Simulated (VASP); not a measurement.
A run of VASP 6.6.1:

The input INCAR:

```
SYSTEM = C
PREC     = Accurate       ! precision mode
ENCUT    = 520            ! plane-wave cutoff, eV
EDIFF    = 1E-6           ! SCF threshold, eV
ISMEAR   = -1             ! smearing method
SIGMA    = 0.03           ! smearing width, eV
LREAL    = .FALSE.        ! projectors in reciprocal space
LASPH    = .TRUE.         ! aspherical terms in the spheres
NELM     = 60             ! most SCF steps
ALGO     = Normal         ! electronic algorithm
ISIF     = 2              ! what is computed and relaxed
LWAVE    = .FALSE.        ! write WAVECAR
LCHARG   = .TRUE.         ! write CHGCAR
LELF     = .TRUE.         ! ELF
LVHAR    = .TRUE.       
NBANDS   = 8              ! bands
```

Contents of KPOINTS:

```
regular mesh
0
G
  16 16 16
  0 0 0
```

POSCAR

```
C
1.0
   -1.1840705558      1.1840705558      1.1840705558
    1.1840705558     -1.1840705558      1.1840705558
    1.1840705558      1.1840705558     -1.1840705558
C
1
Direct
    0.0000000000      0.0000000000      0.0000000000
```

Potentials or basis: VASP PAW LDA potentials, release 64 (C).

Launch:

```console
$ cat potpaw_LDA.64/C/POTCAR > POTCAR
$ mpirun -np 1 vasp_std > vasp.out
```

Hardware: 1 thread of Intel Xeon 8259CL, with other jobs on the host.

Problem. How long does it take, and how much memory?

Solution. Wall time 3.4 s on 1 thread of Intel Xeon 8259CL, with other jobs on the host, peak memory 0.1 GiB. Counts: scf iterations 9, k points 145.
